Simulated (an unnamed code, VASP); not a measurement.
Mg3ZnS4: VASP beside the unnamed code

File INCAR:

```
ALGO = Normal ; EDIFF = 1E-6
ENCUT = 520 ; ISIF = 2
ISMEAR = 0 ; LASPH = T
LCHARG = F ; LREAL = F
LWAVE = F ; NBANDS = 31
NELM = 60 ; PREC = Accurate
SIGMA = 0.02
```

File KPOINTS:

```
k-points
0
Gamma
  6 6 8
```

The input POSCAR:

```
Mg3ZnS4
1.0
    3.6722489000     -5.2134568000      0.0000000000
    3.6722489000      5.2134568000      0.0000000000
    0.0000000000      0.0000000000      3.6760849000
Mg Zn S
3 1 4
Direct
    0.0000000000      0.5000000000      0.5000000000
    0.5000000000      0.0000000000      0.5000000000
    0.5000000000      0.5000000000      0.0000000000
    0.0000000000      0.0000000000      0.0000000000
    0.7500790000      0.2499210000      0.0000000000
    0.7562390000      0.7562390000      0.5000000000
    0.2437610000      0.2437610000      0.5000000000
    0.2499210000      0.7500790000      0.0000000000
```

Input for the unnamed code:

```yaml
crystal:
  lattice:
    - [3.6722489, -5.2134568, 0.0]
    - [3.6722489, 5.2134568, 0.0]
    - [0.0, 0.0, 3.6760849]
  atoms:
    - { symbol: Mg, position: [0.0, 0.5, 0.5] }
    - { symbol: Mg, position: [0.5, 0.0, 0.5] }
    - { symbol: Mg, position: [0.5, 0.5, 0.0] }
    - { symbol: Zn, position: [0.0, 0.0, 0.0] }
    - { symbol: S, position: [0.750079, 0.249921, 0.0] }
    - { symbol: S, position: [0.756239, 0.756239, 0.5] }
    - { symbol: S, position: [0.243761, 0.243761, 0.5] }
    - { symbol: S, position: [0.249921, 0.750079, 0.0] }
basis:
  ecutwfc: 420
kpoints:
  mp_grid: { grid: [6, 6, 8] }
  band_path:
    path:
      - [[0.0, 0.0, 0.0], [-0.5, 0.5, 0.0], [-0.3740374, 0.6259626, 0.0]]
      - [[0.3740374, 0.3740374, 0.0], [0.0, 0.0, 0.0], [0.0, 0.0, 0.5], [0.3740374, 0.3740374, 0.5]]
      - [[-0.3740374, 0.6259626, 0.5], [-0.5, 0.5, 0.5], [-0.5, 0.5, 0.0]]
      - [[0.0, 0.0, 0.0], [0.0, 0.5, 0.0], [0.0, 0.5, 0.5], [0.0, 0.0, 0.5], [-0.5, 0.5, 0.5]]
    npoints: 14
hamiltonian:
  xc: lda
scf:
  occupations: { method: gaussian, width: 0.02 }
  n_extra_bands: 20
output:
  forces: true
  stress: true
  eigenvalues: true
  populations: true
  dos: { projected: true, de: 0.02, nscf_kmesh: { grid: [9, 9, 12] } }
  bader: true
  write_density: true
  write_potential: true
  elf: true
  volumetric_format: npy
```

Alike in both runs: task single point; functional LDA; k mesh 6 × 6 × 8; occupations gaussian, width 0.02 eV; no spin polarisation.

|  | VASP | unnamed code |
| --- | --- | --- |
| version | VASP 6.6.1 | unnamed code |
| potentials or method | VASP PAW LDA potentials, release 64 (Mg, Zn, S) | scalar-relativistic, plane waves, PAW |
| plane-wave cutoff (eV) | 520 | 420 |
| valence electrons in the cell | 42 | 66 |

|  | VASP | unnamed code | unnamed code less VASP |
| --- | --- | --- | --- |
| gap on the k mesh at the Fermi level (eV) | 1.02 | 1.01 | -0.006 |
| least direct gap on the mesh (eV) | 1.22 | 1.22 | -0.008 |
| pressure (GPa) | -5.5 | -5.0 | +0.50 |
| rms of the force components (eV/Å) | 0.047 | 0.057 | +0.0095 |

LDA's correlation is that of Perdew and Zunger in VASP and of Perdew and Wang (1992) in the unnamed code. Atom by atom the forces differ by 0.009 eV/Å (rms over components). VASP's potentials hold 42 valence electrons a cell and the unnamed code's 66, so a difference there can come from the potentials and not from the codes.

Cost of the runs:

|  | VASP | unnamed code |
| --- | --- | --- |
| wall time | not given | 72 s |
| run on | 1 core | 4 threads |
| processor | AMD EPYC 9R45 (Zen 5) | Intel Xeon Platinum 8259CL (Skylake/Cascade Lake) |
| launch command | `mpirun -np 1 vasp_std > vasp.out` | `dft run input.yaml --threads 4 --pin off --max-ram 8192MiB --backend cpu --events-out ev --progress --plain --runs-dir out` |

Each run was timed once on a host shared with other jobs, which can slow it. A time includes anything else that the run computed. The unnamed code was a development build. These times show the scale of the cost.
